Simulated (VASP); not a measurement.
# TiAg (an interface model) in VASP: notebook

The runs below take TiAg (an interface model) through single point, with PBE.

Everything below comes from runs of VASP 6.6.1. Logs are shortened: lines on timing, memory, paths and dates and some standing lists are left out, and cuts for length are marked.

## (1) The cell of the first run

The cell holds layers of an interface, 8 atoms: a = 2.936 Å, b = 2.936 Å, c = 28.534 Å, α = 90.00°, β = 90.00°, γ = 120.00°.

## (2) Single point, PBE

Input file INCAR:

```
PREC = Accurate
ENCUT = 400
EDIFF = 1E-6
ISMEAR = 1
SIGMA = 0.1
LREAL = False
LASPH = True
NELM = 120
ALGO = Normal
ISIF = 2
LWAVE = False
LCHARG = True
LDIPOL = True
IDIPOL = 3
DIPOL = 0.5 0.5 0.494
GGA = PE
LELF = True
LVHAR = True
LVACPOTAV = True
NBANDS = 56
GGA_COMPAT = False
NELMDL = -8
```

Input file KPOINTS:

```
Automatic mesh
0
Gamma
  10 10 1
```

Input file POSCAR:

```
TiAg
1.0
    2.9361876914      0.0000000000      0.0000000000
   -1.4680938457      2.5428131310      0.0000000000
    0.0000000000      0.0000000000     28.5339259463
Ti Ag
4 4
Direct
    0.3333333333      0.6666666667      0.2102760066
    0.6666666667      0.3333333333      0.2857026914
    0.3333333333      0.6666666667      0.3700174247
    0.6666666667      0.3333333333      0.4485456414
    0.3333333333      0.6666666667      0.5320777164
    0.0000000000      1.0000000000      0.6171741631
    0.6666666667      0.3333333333      0.7005978065
    0.3333333333      0.6666666667      0.7840738690
```

Potentials or basis: VASP PAW PBE potentials, release 64 (Ti_sv, Ag).

Run with:

```console
cat potpaw_PBE.64/Ti_sv/POTCAR potpaw_PBE.64/Ag/POTCAR > POTCAR
mpirun -np 1 vasp_std > vasp.out
```

OUTCAR:

```text
PREC = Accurate
   ENCUT = 400
   EDIFF = 1E-6
   ISMEAR = 1
   LREAL = False
   LASPH = True
   NELM = 120
   ISIF = 2
   GGA = PE
   NELMDL = -8

 ion  position               nearest neighbor table
   1  0.333  0.667  0.210-   2 2.74   2 2.74   2 2.74
   2  0.667  0.333  0.286-   1 2.74   1 2.74   1 2.74
   3  0.333  0.667  0.370-   4 2.81   4 2.81   4 2.81
   4  0.667  0.333  0.449-   3 2.81   3 2.81   3 2.81   5 2.92   5 2.92   5 2.92
   5  0.333  0.667  0.532-   4 2.92   4 2.92   4 2.92   6 2.96   6 2.96   6 2.96
   6  0.000  0.000  0.617-   7 2.92   7 2.92   7 2.92   5 2.96   5 2.96   5 2.96
   7  0.667  0.333  0.701-   6 2.92   6 2.92   6 2.92   8 2.92   8 2.92   8 2.92
   8  0.333  0.667  0.784-   7 2.92   7 2.92   7 2.92

  LATTYP: Found a hexagonal cell.
 ALAT       =     2.9361876914
 C/A-ratio  =     9.7180183780

  Lattice vectors:

 A1 = (   2.9361876914,   0.0000000000,   0.0000000000)
 A2 = (  -1.4680938457,   2.5428131310,   0.0000000000)
 A3 = (   0.0000000000,   0.0000000000,  28.5339259463)

Analysis of symmetry for initial positions (statically):
=====================================================================
 Subroutine PRICEL returns:
 Original cell was already a primitive cell.

 Routine SETGRP: Setting up the symmetry group for a
 hexagonal supercell.

 Subroutine GETGRP returns: Found  6 space group operations
 (whereof  6 operations were pure point group operations)
 out of a pool of 24 trial point group operations.

The static configuration has the point symmetry C_3v.

Analysis of symmetry for dynamics (positions and initial velocities):
=====================================================================
 Subroutine PRICEL returns:
 Original cell was already a primitive cell.

 Routine SETGRP: Setting up the symmetry group for a
 hexagonal supercell.

 Subroutine GETGRP returns: Found  6 space group operations
 (whereof  6 operations were pure point group operations)
 out of a pool of 24 trial point group operations.

The dynamic configuration has the point symmetry C_3v.

 Subroutine INISYM returns: Found  6 space group operations
 (whereof  6 operations are pure point group operations),
 and found     1 'primitive' translations

----------------------------------------------------------------------------------------

                                     Primitive cell

  volume of cell :     213.0393

  direct lattice vectors                    reciprocal lattice vectors
     2.936187691  0.000000000  0.000000000     0.340577683  0.196632617  0.000000000
    -1.468093846  2.542813131  0.000000000     0.000000000  0.393265234  0.000000000
     0.000000000  0.000000000 28.533925946     0.000000000  0.000000000  0.035046001

  length of vectors
     2.936187691  2.936187691 28.533925946     0.393265234  0.393265234  0.035046001

  position of ions in fractional coordinates (direct lattice)
     0.333333333  0.666666667  0.210276007
     0.666666667  0.333333333  0.285702691
     0.333333333  0.666666667  0.370017425
     0.666666667  0.333333333  0.448545641
     0.333333333  0.666666667  0.532077716
     0.000000000  0.000000000  0.617174163
     0.666666667  0.333333333  0.700597806
     0.333333333  0.666666667  0.784073869

  ion indices of the primitive-cell ions
   primitive index   ion index
                 1           1
                 2           2
                 3           3
                 4           4
                 5           5
                 6           6
                 7           7
                 8           8

----------------------------------------------------------------------------------------

 KPOINTS: Automatic mesh

Automatic generation of k-mesh.
 Grid dimensions read from file:
 generate k-points for:   10   10    1

 Generating k-lattice:

  Cartesian coordinates                     Fractional coordinates (reciprocal lattice)
     0.034057768  0.019663262  0.000000000     0.100000000  0.000000000  0.000000000
     0.000000000  0.039326523  0.000000000     0.000000000  0.100000000  0.000000000
     0.000000000  0.000000000  0.035046001     0.000000000  0.000000000  1.000000000

  Length of vectors
     0.039326523  0.039326523  0.035046001

  Shift w.r.t. Gamma in fractional coordinates (k-lattice)
     0.000000000  0.000000000  0.000000000

 Subroutine IBZKPT returns following result:
 ===========================================

 Found     14 irreducible k-points:

 Following reciprocal coordinates:
            Coordinates               Weight
  0.000000  0.000000  0.000000      1.000000
  0.100000  0.000000  0.000000      6.000000
  0.200000  0.000000  0.000000      6.000000
  0.300000  0.000000  0.000000      6.000000
  0.400000 -0.000000  0.000000      6.000000
  0.500000  0.000000  0.000000      3.000000
  0.100000  0.100000  0.000000      6.000000
  0.200000  0.100000  0.000000     12.000000
  0.300000  0.100000  0.000000     12.000000
  0.400000  0.100000  0.000000     12.000000
  0.200000  0.200000  0.000000      6.000000
  0.300000  0.200000  0.000000     12.000000
  0.400000  0.200000  0.000000      6.000000
  0.300000  0.300000  0.000000      6.000000
   k-points           NKPTS =     14   k-points in BZ     NKDIM =     14   number of bands    NBANDS=     56
   number of dos      NEDOS =    301   number of ions     NIONS =      8
   total plane-waves  NPLWV =  76800
   dimension x,y,z NGX =    20 NGY =   20 NGZ =  192
   dimension x,y,z NGXF=    40 NGYF=   40 NGZF=  384
   ions per type =               4   4
   NGX,Y,Z   is equivalent  to a cutoff of  11.32, 11.32, 11.19 a.u.
   NGXF,Y,Z  is equivalent  to a cutoff of  22.65, 22.65, 22.37 a.u.
 SYSTEM =  unknown system
   PREC   = accura    normal or accurate (medium, high low for compatibility)
   ISTART =      0    job   : 0-new  1-cont  2-samecut
   ICHARG =      2    charge: 1-file 2-atom 10-const
   ISPIN  =      1    spin polarized calculation?
   LNONCOLLINEAR =      F non collinear calculations
   LSORBIT =      F    spin-orbit coupling
   LASPH  =      T    aspherical Exc in radial PAW
   ENCUT  =  400.0 eV  29.40 Ry    5.42 a.u.   4.79  4.79 46.53*2*pi/ulx,y,z
   NELM   =    120;   NELMIN=  2; NELMDL= -8     # of ELM steps
   EDIFF  = 0.1E-05   stopping-criterion for ELM
   LREAL  =      F    real-space projection
   EDIFFG = 0.1E-04   stopping-criterion for IOM
   NSW    =      0    number of steps for IOM
   IBRION =     -1    ionic relax: 0-MD 1-quasi-New 2-CG
   NFREE  =      0    steps in history (QN), initial steepest desc. (CG)
   ISIF   =      2    stress and relaxation
   ISYM   =      2    0-nonsym 1-usesym 2-fastsym
   POTIM  = 0.5000    time-step for ionic-motion
   TEBEG  =    0.0;   TEEND  =   0.0 temperature during run
   PSTRESS=    0.0 pullay stress
   NELECT =      92.0000    total number of electrons
   NUPDOWN=      -1.0000    fix difference up-down
   EMIN   =  10.00;   EMAX   =-10.00  energy-range for DOS
   EFERMI =   0.00;   METHOD = LEGACY
   ISMEAR =     1;   SIGMA  =   0.10  broadening in eV -4-tet -1-fermi 0-gaus
   EFERMI_NEDOS =   21; number of points for ismear=-14 and -15
   IALGO  =     38    algorithm
   IMIX   =      4    mixing-type and parameters
     AMIX     =   0.40;   BMIX     =  1.00
     AMIX_MAG =   1.60;   BMIX_MAG =  1.00
  volume/ion in A,a.u.               =      26.63       179.71
  Fermi-wavevector in a.u.,A,eV,Ry     =   1.237421  2.338387 20.833389  1.531211
  Thomas-Fermi vector in A             =   2.371989
   LORBIT       =      0    0 simple, 1 ext, 2 COOP (PROOUT), +10 PAW based schemes
   GGA     = PE    functional components
   LHFCALC =     F    Hartree Fock is set to
   AEXX    =    0.0000 exact exchange contribution
   IVDW    =     0    specifies the selected vdW correction
   LEPSILON=     F    determine dielectric tensor
   LRPA    =     F    only Hartree local field effects (RPA)
 non-spin polarized calculation
 Methfessel and Paxton  Order N= 1 SIGMA  =   0.10
  energy-cutoff  :      400.00
  volume of cell :      213.04
 maximum number of plane-waves:      3892
 NGX is ok and might be reduce to    20
   NGX =  9   NGY =  9   NGZ = 93

 dipolmoment           0.000000      0.000000     -0.003749 electrons x Angstroem

 number of electron      92.0000007 magnetization

 dipolmoment           0.000000      0.000000      0.003394 electrons x Angstroem

 Free energy of the ion-electron system (eV)
  ---------------------------------------------------
  ext. energy  EPLUGINS =         0.00000000
  ---------------------------------------------------
  free energy    TOTEN  =       -40.84252810 eV

  energy without entropy =      -40.84055300  energy(sigma->0) =      -40.84186973

 E-fermi :   3.9263     XC(G=0):  -8.3498

 val. band max:        3.9163040505   @ k =   0.2000   0.1000   0.0000
 cond. band min:       3.9291430269   @ k =   0.2000   0.0000   0.0000
 fundamental gap:      0.0128389764
 Fermi energy:         3.9262883984

 k-point     1 :       0.0000    0.0000    0.0000
  band No.  band energies     occupation
      1     -53.0134      2.00000
      2     -52.9525      2.00000
      3     -52.8504      2.00000
      4     -52.7299      2.00000
      5     -29.5147      2.00000
      6     -29.4222      2.00000
[... 48 lines left out ...]
     55       4.9697     -0.00000
     56       4.9697     -0.00000

 k-point     2 :       0.1000    0.0000    0.0000
  band No.  band energies     occupation
      1     -53.0055      2.00000
      2     -52.9442      2.00000
      3     -52.8443      2.00000
      4     -52.7248      2.00000
      5     -29.4978      2.00000
      6     -29.4141      2.00000
[... 48 lines left out ...]
     55       4.9156     -0.00000
     56       5.0420     -0.00000

 k-point     3 :       0.2000    0.0000    0.0000
  band No.  band energies     occupation
      1     -52.9846      2.00000
      2     -52.9221      2.00000
      3     -52.8282      2.00000
      4     -52.7116      2.00000
      5     -29.4542      2.00000
      6     -29.3963      2.00000
[... 582 lines left out ...]
 k-point    13 :       0.4000    0.2000    0.0000
  band No.  band energies     occupation
      1     -52.9230      2.00000
      2     -52.8569      2.00000
      3     -52.7810      2.00000
      4     -52.6742      2.00000
      5     -29.4231      2.00000
      6     -29.3943      2.00000
[... 48 lines left out ...]
     55       6.6654      0.00000
     56       6.8276      0.00000

 k-point    14 :       0.3000    0.3000    0.0000
  band No.  band energies     occupation
      1     -52.9205      2.00000
      2     -52.8543      2.00000
      3     -52.7790      2.00000
      4     -52.6727      2.00000
      5     -29.3840      2.00000
      6     -29.3652      2.00000
[... 48 lines left out ...]
     55       6.7941      0.00000
     56       6.9052      0.00000

------------------------ aborting loop because EDIFF is reached ----------------------------------------

  FORCE on cell =-STRESS in cart. coord.  units (eV):
  Direction    XX          YY          ZZ          XY          YZ          ZX
  --------------------------------------------------------------------------------------
  -------------------------------------------------------------------------------------
  Total       -0.9765326     -0.9765326     -0.7866611      0.0000000      0.0000000      0.0000000
  in kB       -7.3440823     -7.3440823     -5.9161400      0.0000000      0.0000000      0.0000000
  external PRESSURE =      -6.8681015 kB  Pullay stress =       0.0000000 kB

 VOLUME and BASIS-vectors are now :
 -----------------------------------------------------------------------------
  energy-cutoff  :      400.00
  volume of cell :      213.04
      direct lattice vectors                 reciprocal lattice vectors
     2.936187691  0.000000000  0.000000000     0.340577683  0.196632617  0.000000000
    -1.468093846  2.542813131  0.000000000     0.000000000  0.393265234  0.000000000
     0.000000000  0.000000000 28.533925946     0.000000000  0.000000000  0.035046001

 POSITION                                       TOTAL-FORCE (eV/Angst)
 -----------------------------------------------------------------------------------
     -0.00000      1.69521      6.00000        -0.000000      0.000000      0.015353
      1.46809      0.84760      8.15222         0.000000     -0.000000     -0.057631
     -0.00000      1.69521     10.55805        -0.000000      0.000000      0.040596
      1.46809      0.84760     12.79877         0.000000      0.000000      0.025742
     -0.00000      1.69521     15.18227        -0.000000      0.000000      0.011199
      0.00000      0.00000     17.61040        -0.000000      0.000000     -0.001366
      1.46809      0.84760     19.99081        -0.000000      0.000000     -0.013216
     -0.00000      1.69521     22.37271        -0.000000      0.000000     -0.020677
 -----------------------------------------------------------------------------------
    total drift:                               -0.000000      0.000000     -0.001115

  FREE ENERGIE OF THE ION-ELECTRON SYSTEM (eV)
  ---------------------------------------------------
  free  energy   TOTEN  =       -40.8425280959 eV

  energy  without entropy=      -40.8405530020  energy(sigma->0) =      -40.84186973

 vacuum level on the upper side and lower side of the slab         8.326         8.242
```

Wall time 12 min (1 thread of Intel Xeon 8259CL, shared host); peak memory 0.3 GiB.

Results:

| Property | Result |
| --- | --- |
| Free energy | -40.8425 eV |
| Largest force | 0.058 eV/Å |
| Band gap on the k mesh | zero (bands 46 and 47 overlap by 0.92 eV) |

Forces on the atoms (eV/Å):
```
Ti   0.000  0.000  0.015
Ti   0.000  0.000 -0.058
Ti   0.000  0.000  0.041
Ti   0.000  0.000  0.026
Ag   0.000  0.000  0.011
Ag   0.000  0.000 -0.001
Ag   0.000  0.000 -0.013
Ag   0.000  0.000 -0.021
```

## (3) Single point, PBE

Input file INCAR:

```
PREC     = Accurate       # precision mode
ENCUT    = 400            # plane-wave cutoff, eV
EDIFF    = 1E-6           # SCF threshold, eV
ISMEAR   = 1              # smearing method
SIGMA    = 0.1            # smearing width, eV
LREAL    = False          # projectors in reciprocal space
LASPH    = True           # aspherical terms in the spheres
NELM     = 120            # most SCF steps
ALGO     = Normal         # electronic algorithm
ISIF     = 2              # what is computed and relaxed
LWAVE    = False          # write WAVECAR
LCHARG   = False          # write CHGCAR
LDIPOL   = True         
IDIPOL   = 3            
DIPOL    = 0.5 0.5 0.494
GGA      = PE             # functional
NBANDS   = 56             # bands
GGA_COMPAT= False        
NELMDL   = -8
```

Input file KPOINTS:

```
regular mesh
0
Gamma
  15 15 1
```

Input file POSCAR:

```
TiAg
1.0
    2.9361876914      0.0000000000      0.0000000000
   -1.4680938457      2.5428131310      0.0000000000
    0.0000000000      0.0000000000     28.5339259463
Ti Ag
4 4
Direct
    0.3333333333      0.6666666667      0.2102760066
    0.6666666667      0.3333333333      0.2857339152
    0.3333333333      0.6666666667      0.3708800014
    0.6666666667      0.3333333333      0.4492430638
    0.3333333333      0.6666666667      0.5323301025
    0.0000000000      1.0000000000      0.6174479574
    0.6666666667      0.3333333333      0.7013672191
    0.3333333333      0.6666666667      0.7850261411
```

Potentials or basis: VASP PAW PBE potentials, release 64 (Ti_sv, Ag).

Run with:

```console
cat potpaw_PBE.64/Ti_sv/POTCAR potpaw_PBE.64/Ag/POTCAR > POTCAR
mpirun -np 1 vasp_std > vasp.out
```

Wall time 17 min (1 thread of Intel Xeon 8259CL, shared host); peak memory 0.36 GiB.

The run converged. Its results:

| Quantity | Value |
| --- | --- |
| Free energy | -40.8568 eV |
| Largest force | 0.009 eV/Å |
| Band gap on the k mesh | zero (bands 46 and 47 overlap by 0.91 eV) |

Forces in eV/Å, atoms in the order of the input:
```
Ti   0.000  0.000 -0.006
Ti   0.000  0.000  0.008
Ti   0.000  0.000 -0.003
Ti   0.000  0.000 -0.005
Ag   0.000  0.000  0.009
Ag   0.000  0.000  0.001
Ag   0.000  0.000  0.000
Ag   0.000  0.000 -0.002
```

Levels at points of the mesh, in eV from the Fermi level:
| k point | band 42 | band 43 | band 44 | band 45 | band 46 | band 47 | band 48 | band 49 | band 50 | band 51 |
| --- | --- | --- | --- | --- | --- | --- | --- | --- | --- | --- |
| (0.00, 0.00, 0.00) | -3.16 | -2.74 | -1.22 | -0.26 | -0.01 | 0.36 | 0.62 | 0.62 | 0.63 | 0.67 |
